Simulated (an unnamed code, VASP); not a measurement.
**One calculation of ZrB2, two programs**

The input INCAR:

```
PREC = Accurate ; ENCUT = 520
EDIFF = 1E-6 ; ISMEAR = -1
SIGMA = 0.03 ; LREAL = F
LASPH = T ; NELM = 60
ALGO = Normal ; ISIF = 2
LWAVE = F ; LCHARG = T
GGA = CA ; LELF = T
LVHAR = T ; NBANDS = 16
```

The input KPOINTS:

```
Automatic mesh
0
Gamma
  13 13 10
```

Contents of POSCAR:

```
ZrB2
1.0
    3.1649998255      0.0158249991      0.0158249991
   -1.5687950615      2.7330577523      0.0057923517
    0.0176000000      0.0176000000      3.5200000000
Zr B
1 2
Direct
    0.0000000000      0.0000000000      0.0000000000
    0.3333333333      0.6666666667      0.5000000000
    0.6666666667      0.3333333333      0.5000000000
```

Input for the unnamed code:

```yaml
crystal:
  lattice:
    - [3.1649998255, 0.0158249991, 0.0158249991]
    - [-1.5687950615, 2.7330577523, 0.0057923517]
    - [0.0176, 0.0176, 3.52]
  atoms:
    - { symbol: Zr, position: [0.0, 0.0, 0.0] }
    - { symbol: B, position: [0.3333333333, 0.6666666667, 0.5] }
    - { symbol: B, position: [0.6666666667, 0.3333333333, 0.5] }
kpoints:
  mp_grid: { grid: [13, 13, 10] }
  band_path:
    path:
      - [0.0, 0.0, 0.0]
      - [0.0, -0.5, 0.0]
      - [0.0, 0.0, 0.5]
      - [0.0, 0.0, 0.0]
      - [-0.5, 0.0, 0.0]
      - [-0.5, 0.5, -0.5]
      - [0.0, 0.0, 0.0]
      - [-0.5, 0.0, -0.5]
      - [-0.5, 0.5, 0.0]
    npoints: 5
scf:
  occupations: { method: fermi_dirac, width: 0.03 }
hamiltonian:
  xc: lda
  pseudopotentials: { kind: all_electron, lapw: { basis_error: 0.001 } }
output:
  forces: true
  stress: true
  eigenvalues: true
```

Change from the starting cell: equal xy, yz and zx shear strains of +1 %.

Alike in both runs: task single point; functional LDA; k mesh 13 × 13 × 10; occupations fermi-dirac, width 0.03 eV; no spin polarisation.

|  | VASP | unnamed code |
| --- | --- | --- |
| version | VASP 6.6.1 | unnamed code |
| potentials or method | VASP PAW LDA potentials, release 64 (Zr_sv, B), cutoff 520 eV | all-electron LAPW, scalar-relativistic |

The unnamed code gave:

```
pressure (GPa)                                                : -7.2
traceless stress, the component that is largest in VASP (GPa) : -2.52
rms of the force components (eV/Å)                            : 0.010
```

Task: What did VASP give for the same quantities?

Result: Pressure (GPa): -6.7; traceless stress, the component that is largest in VASP (GPa): -2.52; rms of the force components (eV/Å): 0.010.

LDA's correlation is that of Perdew and Zunger in VASP and of Perdew and Wang (1992) in the unnamed code. Atom by atom the forces differ by 0.000 eV/Å (rms over components). The unnamed code ran all-electron here, and VASP with PAW potentials.

Cost of the runs:

- unnamed code: 132 s of wall time on 1 thread of an Arm Neoverse V2, started by `dft run input.yaml --threads 1 --pin off --max-ram 4096MiB --backend cpu --events-out ev --progress --plain --runs-dir out`.

Each time is that of a single run on a shared host, so it is rough. A time includes anything else that the run computed. The unnamed code was a development build.
